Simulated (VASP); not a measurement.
Set up this calculation in VASP 6.6.1, as the native input.

| Property | Result |
| --- | --- |
| Task | single point |
| Functional | PBE |
| Potentials or basis | VASP PAW PBE potentials, release 64 (Pb_d, S) |
| Cutoff | 500 eV |
| k mesh | 4 × 4 × 4 |
| Occupations | methfessel-paxton, width 0.2 eV |
| Spin | no spin polarisation |
| Dipole correction | no |
| Further INCAR settings | ALGO = Normal; EDIFF = 1e-06; NBANDS = 28 |

The structure of PbS lies in POSCAR:

```
PbS
1.0
    5.9555923527      0.0000000000      0.0000000000
    0.0000000000      2.9685439711      2.9685439985
    0.0000000000     -2.9685439711      2.9685439985
Pb S
2 2
Direct
    0.7498944807      0.2605185143      0.7605185143
    0.2501055193      0.7605185143      0.2605185143
    0.7496621079      0.7604814857      0.2604814857
    0.2503378921      0.2604814857      0.7604814857
```

The input as run:

INCAR

```
ALGO = Normal
EDIFF = 1E-6
ENCUT = 500
GGA = PE
GGA_COMPAT = False
ISIF = 2
ISMEAR = 1
LASPH = True
LCHARG = False
LREAL = False
LWAVE = False
NBANDS = 28
NELM = 120
PREC = Accurate
SIGMA = 0.2
```

KPOINTS

```
k-points
0
Gamma
  4 4 4
```

Potentials or basis: VASP PAW PBE potentials, release 64 (Pb_d, S).

Command:

```bash
$ cat potpaw_PBE.64/Pb_d/POTCAR potpaw_PBE.64/S/POTCAR > POTCAR
$ mpirun -np 1 vasp_std > vasp.out
```

It gave:

```json
{
  "Pressure": "1.9 GPa",
  "Band gap on the k mesh": "0.38 eV"
}
```

Caveat: spin-orbit coupling is left out, which moves the levels of the heavy elements.

Wall time 42 s on 1 thread of Intel Xeon 8481C, with other jobs on the host, peak memory 0.23 GiB.
